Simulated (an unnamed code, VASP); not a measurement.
# MgTeW3O12: VASP beside the unnamed code

```
Mg Te W O
1.0
     5.19692    0.00000    0.00000
     0.03930    5.74133    0.00000
     0.07981    0.96837    7.77642
Mg Te W O
1 1 3 12
Cartesian
  2.5871 0.9465 2.3339
  2.7191 3.6087 4.0973
  0.0936 6.2542 4.1562
  2.6199 3.1432 0.0042
  5.1549 0.2161 0.0997
  3.6157 1.2955 4.1503
  4.5316 5.8971 1.8343
  3.8869 5.4587 7.4022
  4.4671 4.4476 4.3159
  1.1888 4.2549 0.3928
  3.1527 2.8153 1.7341
  2.1112 3.7954 5.9426
  4.1633 2.5697 7.3264
  0.9807 1.8431 3.2979
  1.5061 1.2232 0.4583
  0.5564 0.8260 5.8963
  1.7419 5.1582 3.4185
```

Alike in both runs: task electric field gradients; functional PBE; k mesh 5 × 4 × 3; occupations fermi-dirac, width 0.15 eV; no spin polarisation.

|  | VASP | unnamed code |
| --- | --- | --- |
| version | VASP 6.6.1 | unnamed code |
| potentials or method | VASP PAW PBE potentials, release 64 (Mg, Te, W_sv, O) | plane-wave PAW, scalar-relativistic |
| plane-wave cutoff (eV) | 520 | 420 |
| valence electrons in the cell | 122 | 140 |

The unnamed code gave:

* pressure (GPa): -4.8
* traceless stress, the component that is largest in VASP (GPa): 0.62
* rms of the force components (eV/Å): 0.577
* size of Vzz on the site where it differs most (V/Å²): 384.1

Problem. What did VASP give for the same quantities?

Solution. Pressure (GPa): -3.7; traceless stress, the component that is largest in VASP (GPa): 0.47; rms of the force components (eV/Å): 0.438; size of Vzz on the site where it differs most (V/Å²): 347.0.

Atom by atom the forces differ by 0.143 eV/Å (rms over components). VASP's potentials hold 122 valence electrons a cell and the unnamed code's 140, so a difference there can come from the potentials and not from the codes.

Spin-orbit coupling is off throughout.

Cost of the runs:

|  | VASP | unnamed code |
| --- | --- | --- |
| wall time | not given | 65 s |
| run on | 1 core | 2 threads |
| processor | Intel Xeon Platinum 8375C (Ice Lake) | Arm Neoverse V1 |
| launch command | `mpirun -np 1 vasp_std > vasp.out` | `dft run input.yaml --threads 2 --pin off --max-ram 5120MiB --backend cpu --events-out ev --progress --plain --runs-dir out` |

Each time is that of a single run on a host shared with other jobs, which can slow it. A time includes anything else that the run computed. The unnamed code was a development build. These times show the scale of the cost.
